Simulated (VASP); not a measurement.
Wanted: the native input for a VASP 6.6.1 run.

```yaml
Task: single point
Functional: r2SCAN
Potentials_or_basis: VASP PAW PBE potentials, release 64 (Pt, Al)
Cutoff: 550 eV
k_mesh: 5 × 5 × 5
Occupations: fermi-dirac, width 0.1 eV
Spin: collinear spin
Starting_moments: "[0.2, 0.2, 0.2] μB"
Dipole_correction: no
Further_INCAR_settings: ALGO = Normal; EDIFF = 1e-06; NBANDS = 19
```

Crystal: Al2Pt.

```
CELL_PARAMETERS angstrom
0.00000 2.92262 2.92262
2.92262 0.00000 2.92262
2.92262 2.92262 0.00000
ATOMIC_POSITIONS crystal
Pt 0.00000 0.00000 0.00000
Al 0.25000 0.25000 0.25000
Al 0.75000 0.75000 0.75000
```

These files were run (other wordings do the same):

POSCAR

```
Al2Pt
1.0
    0.0000000000      2.9226190000      2.9226190000
    2.9226190000      0.0000000000      2.9226190000
    2.9226190000      2.9226190000      0.0000000000
Pt Al
1 2
Direct
    0.0000000000      0.0000000000      0.0000000000
    0.2500000000      0.2500000000      0.2500000000
    0.7500000000      0.7500000000      0.7500000000
```

INCAR.step1

```
SYSTEM = Al2Pt
PREC = Accurate ; ENCUT = 550
ISMEAR = -1 ; SIGMA = 0.1
LREAL = .False. ; LASPH = .True.
NELM = 200 ; ISPIN = 2
MAGMOM = 0.2 0.2 0.2 ; LMAXMIX = 4
NBANDS = 19 ; GGA = PE
ALGO = Normal ; EDIFF = 1E-5
LWAVE = .True. ; LCHARG = .False.
GGA_COMPAT = .False.
```

INCAR.step2

```
SYSTEM = Al2Pt
PREC = Accurate ; ENCUT = 550
EDIFF = 1E-6 ; ISMEAR = -1
SIGMA = 0.1 ; LREAL = .False.
LASPH = .True. ; NELM = 200
ALGO = Normal ; ISIF = 2
LWAVE = .False. ; LCHARG = .True.
ISPIN = 2 ; MAGMOM = 0.2 0.2 0.2
LORBIT = 11 ; LMAXMIX = 4
METAGGA = R2SCAN ; LMIXTAU = .True.
LELF = .True. ; LVHAR = .True.
NBANDS = 19 ; ISTART = 1
GGA_COMPAT = .False.
```

KPOINTS

```
regular mesh
0
Gamma
  5 5 5
  0 0 0
```

Potentials or basis: VASP PAW PBE potentials, release 64 (Pt, Al).

Run with:

```sh
$ cat potpaw_PBE.64/Pt/POTCAR potpaw_PBE.64/Al/POTCAR > POTCAR
$ cp INCAR.step1 INCAR
$ mpirun -np 1 vasp_std > vasp.out
$ cp INCAR.step2 INCAR
$ mpirun -np 1 vasp_std > vasp.out
```

It gave:

```yaml
Pressure: 4.6 GPa
Band_gap_on_the_k_mesh: zero (filled and empty bands overlap)
Net_moment: 0.00 μB per cell
Valence_electrons_inside_the_program's_atomic_spheres: Pt 9.81; Al 0.79
```

Caveat: the k points lie up to 0.37 Å⁻¹ apart, too coarse for converged energies and pressures of a metal; the PAW data sets were made with another functional, which shifts forces and pressure a little; spin-orbit coupling is left out, which moves the levels of the heavy elements.

It took 86 s on 1 thread of Intel Xeon 8481C (shared host), peak memory 0.22 GiB.
